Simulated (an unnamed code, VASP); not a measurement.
TaN: VASP beside the unnamed code

```
Ta N
1.0
     5.19600    0.00000    0.00000
    -2.59800    4.49987    0.00000
     0.00000    0.00000    2.91100
Ta N
3 3
Direct
  0.00000 0.00000 0.00000
  0.66667 0.33333 0.50000
  0.33333 0.66667 0.50000
  0.00000 0.39285 0.00000
  0.60715 0.60715 0.00000
  0.39285 0.00000 0.00000
```

Alike in both runs: functional PBEsol; k mesh 5 × 5 × 7; occupations fermi-dirac, width 0.05 eV; non-collinear spin, spin-orbit coupling.

|  | VASP | unnamed code |
| --- | --- | --- |
| version | VASP 6.6.1 | unnamed code |
| potentials or method | VASP PAW PBE potentials, release 64 (Ta_sv_GW, N) | unnamed-code PAW |
| plane-wave cutoff (eV) | 700 | 420 |
| valence electrons in the cell | 54 | 54 |
| task | single point | band structure |

|  | VASP | unnamed code | unnamed code less VASP |
| --- | --- | --- | --- |
| pressure (GPa) | -3.7 | -4.2 | -0.44 |
| traceless stress, the component that is largest in VASP (GPa) | -0.65 | -0.60 | +0.049 |

VASP's potentials were made for PBE, not for PBEsol. The functional is the same, so the differences come from potentials, cutoffs and numerics.

Time and hardware:

|  | VASP | unnamed code |
| --- | --- | --- |
| wall time | not given | 115 s |
| run on | 1 core | 1 thread |
| processor | Intel Xeon Platinum 8488C (Sapphire Rapids) | Intel Xeon at 2.3 GHz |
| launch command | `mpirun -np 1 vasp_ncl > vasp.out` | `dft run input.yaml --threads 1 --pin off --max-ram 3584MiB --backend cpu --events-out ev --progress --plain --runs-dir out` |

Each time is that of a single run on a shared host, so it is rough. A time includes anything else that the run computed. The unnamed code was a development build.
